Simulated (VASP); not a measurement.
Input of a VASP 6.6.1 run:

Contents of INCAR:

```
PREC = Accurate ; ENCUT = 600
EDIFF = 1E-8 ; ISMEAR = -1
SIGMA = 0.05 ; LREAL = F
LASPH = T ; NELM = 100
ALGO = Normal ; ISIF = 3
LWAVE = F ; LCHARG = F
GGA = PE ; IBRION = 6
NFREE = 2 ; POTIM = 0.015
NSW = 1
```

The input KPOINTS:

```
Automatic mesh
0
Gamma
  5 5 5
```

POSCAR

```
BiS
1.0
    4.0029443400      0.0000000000      0.0000000000
    0.0000000000      4.0029443400      0.0000000000
    0.0000000000      0.0000000000      4.0029443400
Bi S
1 1
Direct
    0.5000000000      0.5000000000      0.5000000000
    0.0000000000      0.0000000000      0.0000000000
```

Potentials or basis: VASP PAW PBE potentials, release 64 (Bi_d, S).

Run with:

```bash
$ cat potpaw_PBE.64/Bi_d/POTCAR potpaw_PBE.64/S/POTCAR > POTCAR
$ mpirun -np 1 vasp_std > vasp.out
```

Problem. What does it give for the elastic constants C11, C12, C44?

Solution. 17, 1, -29 GPa.

Problem. What does it give for the Voigt bulk modulus?

Solution. 6 GPa.

Problem. Estimate the most unstable mode.

Solution. 142i cm⁻¹.

Phonon frequencies in cm⁻¹ (negative: imaginary):
| q point | frequencies |
| --- | --- |
| (0.000, 0.000, 0.000) | -142 -142 -142 0 0 0 |

Note on the elastic constants: the cell is under a tension of 10.8 GPa (a pressure of −10.8 GPa), the mean of the first three numbers on OUTCAR's first "in kB" line. By the convention of its IBRION = 6 tables, VASP leaves the pressure out of the nine constants of the upper-left block (C11, C12, …, C33). The slopes of stress against strain, which give the moduli and decide stability, include it. So 10.8 GPa was taken from those nine, and the others, such as C44, are unchanged. That makes C11 17 GPa in place of 28, and the Voigt bulk modulus 6 GPa in place of 17.

Caveat: the cell is under stress, which shifts elastic constants; some modes are imaginary; the elastic tensor has a negative eigenvalue, so either the cell is unstable as it stands or the mesh is too thin.

Cost: the PBE elastic-constant run behind this (2 atoms in its input) took 4.4 min on one MPI rank of Intel Xeon Platinum 8259CL (Skylake/Cascade Lake). The host was shared, so the time is rough.
